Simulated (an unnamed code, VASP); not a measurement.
# Ag in VASP and in the unnamed code

The input INCAR:

```
ALGO = Fast
EDIFF = 1E-6
EDIFFG = -0.003
ENCUT = 600
GGA = PS
IBRION = 2
ISIF = 3
ISMEAR = 0
LASPH = T
LCHARG = F
LREAL = F
LWAVE = F
NELM = 80
NSW = 80
PREC = Accurate
SIGMA = 0.1
```

The input KPOINTS:

```
k-points
0
Gamma
  34 34 34
```

File POSCAR:

```
Ag
1.0
    0.0000000000      2.0450000000      2.0450000000
    2.0450000000      0.0000000000      2.0450000000
    2.0450000000      2.0450000000      0.0000000000
Ag
1
Direct
    0.0000000000      0.0000000000      0.0000000000
```

Input for the unnamed code:

```yaml
crystal:
  lattice:
    - [0.0, 2.045, 2.045]
    - [2.045, 0.0, 2.045]
    - [2.045, 2.045, 0.0]
  atoms:
    - { symbol: Ag, position: [0.0, 0.0, 0.0] }
scf:
  occupations: { method: gaussian, width: 0.1 }
output:
  forces: true
  stress: true
  eigenvalues: true
  write_density: true
  write_potential: true
  elf: true
  volumetric_format: npy
kpoints:
  mp_grid: { grid: [34, 34, 34] }
hamiltonian:
  xc: pbesol
relax:
  f_tol: 0.003
  max_steps: 60
  cell: { stress_tol: 0.02 }
```

Alike in both runs: task relaxation of cell and atoms; functional PBEsol; k mesh 34 × 34 × 34; occupations gaussian, width 0.1 eV; no spin polarisation.

```csv
,VASP,unnamed code
version,VASP 6.6.1,unnamed code
potentials or method,"VASP PAW PBE potentials, release 64 (Ag)","scalar-relativistic, plane waves, PAW"
plane-wave cutoff (eV),600,420
valence electrons in the cell,11,19
```

```csv
,VASP,unnamed code,unnamed code less VASP
"gap on the k mesh at the Fermi level, each at its own relaxed structure (eV)",none,none,-
relaxed volume (Å³/atom),16.62,16.65,+0.028
relaxed length of the cell vector where the two differ most in proportion (Å),2.864,2.866,+0.0016
```

VASP's potentials were made for PBE, not for PBEsol. A gap of «none» marks a metal or a gap that the smearing closes. VASP's potentials hold 11 valence electrons a cell and the unnamed code's 19, so a difference there can come from the potentials and not from the codes.

How long it took:

|  | VASP | unnamed code |
| --- | --- | --- |
| wall time | not given | 14 s |
| run on | 1 core | 4 threads |
| processor | Intel Xeon 8259CL | Intel Xeon Platinum 8375C (Ice Lake) |
| launch command | `mpirun -np 1 vasp_std > vasp.out` | `dft run input.yaml --threads 4 --pin off --max-ram 12288MiB --backend cpu --events-out ev --progress --plain --runs-dir out` |

Each time is that of a single run on a host shared with other jobs, which can slow it. The unnamed code's time covers its whole relaxation, of 5 steps. The unnamed code was a development build.
